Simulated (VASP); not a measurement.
Wanted: the native input for a VASP 6.6.1 run.

- Task: single point
- Functional: PBE
- Potentials or basis: VASP PAW PBE potentials, release 64 (Ba_sv, Ti_sv, O_h)
- Cutoff: 1340 eV
- k mesh: 7 × 7 × 6
- Occupations: fermi-dirac, width 0.0618 eV
- Spin: no spin polarisation
- Dipole correction: no
- Further INCAR settings: ALGO = Normal; EDIFF = 1e-06; NBANDS = 28

The structure of BaTiO3 lies in POSCAR:

```
BaTiO3
1.0
    3.9842388100      0.0000000000      0.0000000000
    0.0000000000      3.9842388100      0.0000000000
    0.0000000000      0.0000000000      4.0023680000
Ba Ti O
1 1 3
Direct
    0.0000000000      0.0000000000      0.0000000000
    0.5000000000      0.5000000000      0.5000000000
    0.5000000000      0.5000000000      0.0000000000
    0.5000000000      0.0000000000      0.5000000000
    0.0000000000      0.5000000000      0.5000000000
```

One way to write it, as run:

INCAR

```
SYSTEM = BaTiO3
PREC = Accurate ; ENCUT = 1340
EDIFF = 1E-6 ; ISMEAR = -1
SIGMA = 0.0618 ; LREAL = .FALSE.
LASPH = .TRUE. ; NELM = 120
ALGO = Normal ; ISIF = 2
LWAVE = .FALSE. ; LCHARG = .TRUE.
GGA = PE ; LELF = .TRUE.
LVHAR = .TRUE. ; NBANDS = 28
GGA_COMPAT = .FALSE.
```

KPOINTS

```
Automatic mesh
0
G
  7 7 6
  0 0 0
```

Potentials or basis: VASP PAW PBE potentials, release 64 (Ba_sv, Ti_sv, O_h).

Launch:

```sh
$ cat potpaw_PBE.64/Ba_sv/POTCAR potpaw_PBE.64/Ti_sv/POTCAR potpaw_PBE.64/O_h/POTCAR > POTCAR
$ mpirun -np 1 vasp_std > vasp.out
```

Results of the run:

```yaml
Pressure: 5.4 GPa
Band_gap_on_the_k_mesh: 1.80 eV (least direct gap 1.90 eV)
```

Caveat: the cell stands under pressure; spin-orbit coupling is left out, which moves the levels of the heavy elements.

It took 5.6 min on 1 thread of Intel(R) Xeon(R) Platinum 8259CL CPU @ 2.50GHz (Skylake/Cascade Lake) (shared host), peak memory 0.52 GiB.
